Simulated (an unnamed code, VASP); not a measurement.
**Be3Te4: VASP beside the unnamed code**

INCAR

```
  PREC = Accurate
  ENCUT = 500
  EDIFF = 1E-7
  ISMEAR = 0
  SIGMA = 0.2
  LREAL = F
  LASPH = T
  NELM = 300
  ALGO = All
  ISIF = 3
  LWAVE = F
  LCHARG = F
  GGA = PE
  IBRION = 2
  NSW = 36
  EDIFFG = -0.08
  GGA_COMPAT = F
  NELMIN = 4
  ISEARCH = 1
  KPAR = 4
```

File KPOINTS:

```
Automatic mesh
0
Gamma
  2 3 3
```

The input POSCAR:

```
Be3Te4
1.0
    7.5500000000      0.0000000000      0.0000000000
    0.0000000000      6.5400000000      0.0000000000
    0.0000000000      0.0000000000      6.1700000000
Be Te
6 8
Direct
    0.5000000000      0.8450000000      0.0000000000
    0.2500000000      0.3300000000      0.0000000000
    0.7500000000      0.3300000000      0.0000000000
    0.0000000000      0.1550000000      0.5000000000
    0.2500000000      0.6700000000      0.5000000000
    0.7500000000      0.6700000000      0.5000000000
    0.5000000000      0.1720000000      0.8650000000
    0.7550000000      0.3350000000      0.3750000000
    0.2450000000      0.3350000000      0.3750000000
    0.0000000000      0.8280000000      0.3650000000
    0.2550000000      0.6650000000      0.8750000000
    0.7450000000      0.6650000000      0.8750000000
    0.0000000000      0.1500000000      0.8800000000
    0.5000000000      0.8500000000      0.3800000000
```

Input for the unnamed code:

```yaml
crystal:
  lattice:
    - [7.55, 0.0, 0.0]
    - [0.0, 6.54, 0.0]
    - [0.0, 0.0, 6.17]
  atoms:
    - { symbol: Be, position: [0.5, 0.845, 0.0] }
    - { symbol: Be, position: [0.25, 0.33, 0.0] }
    - { symbol: Be, position: [0.75, 0.33, 0.0] }
    - { symbol: Be, position: [0.0, 0.155, 0.5] }
    - { symbol: Be, position: [0.25, 0.67, 0.5] }
    - { symbol: Be, position: [0.75, 0.67, 0.5] }
    - { symbol: Te, position: [0.5, 0.172, 0.865] }
    - { symbol: Te, position: [0.755, 0.335, 0.375] }
    - { symbol: Te, position: [0.245, 0.335, 0.375] }
    - { symbol: Te, position: [0.0, 0.828, 0.365] }
    - { symbol: Te, position: [0.255, 0.665, 0.875] }
    - { symbol: Te, position: [0.745, 0.665, 0.875] }
    - { symbol: Te, position: [0.0, 0.15, 0.88] }
    - { symbol: Te, position: [0.5, 0.85, 0.38] }
basis:
  ecutwfc: 420
kpoints:
  mp_grid: { grid: [2, 3, 3] }
hamiltonian:
  xc: pbe
scf:
  occupations: { method: gaussian, width: 0.2 }
  lower_state_search: "off"
output:
  forces: true
  stress: true
  eigenvalues: true
relax:
  adjacent_minimum: "off"
  f_tol: 0.08
  max_steps: 16
  cell: { stress_tol: 0.8 }
```

Change from the starting cell: built by hand: vacancy enargite (Pmn2_1, No. 31).

Alike in both runs: task relaxation of cell and atoms; functional PBE; k mesh 2 × 3 × 3; occupations gaussian, width 0.2 eV; no spin polarisation.

```csv
,VASP,unnamed code
version,VASP 6.6.1,unnamed code
potentials or method,"VASP PAW PBE potentials, release 64 (Be, Te)","scalar-relativistic, plane waves, PAW"
plane-wave cutoff (eV),500,420
valence electrons in the cell,60,140
```

```tsv
	VASP	unnamed code	unnamed code less VASP
gap on the k mesh at the Fermi level, each at its own relaxed structure (eV)	none	none	-
relaxed volume (Å³/atom)	24.22	24.06	-0.154
relaxed length of the cell vector where the two differ most in proportion (Å)	7.508	7.481	-0.0265
```

A gap of «none» marks a metal or a gap that the smearing closes. VASP's potentials hold 60 valence electrons a cell and the unnamed code's 140, so a difference there can come from the potentials and not from the codes.

The k mesh is coarse, so the values compare programs but aren't converged. Spin-orbit coupling is off throughout.

Run times:

- unnamed code: 195 s of wall time on 1 thread of an AMD EPYC 7R43 (Zen 3), started by `dft run input.yaml --threads 1 --pin off --max-ram 2560MiB --backend cpu --events-out ev --progress --plain --runs-dir out`.

Each run was timed once on a host shared with other jobs, which can slow it. The unnamed code's time covers its whole relaxation, of 10 steps. The unnamed code was a development build. These times show the scale of the cost.
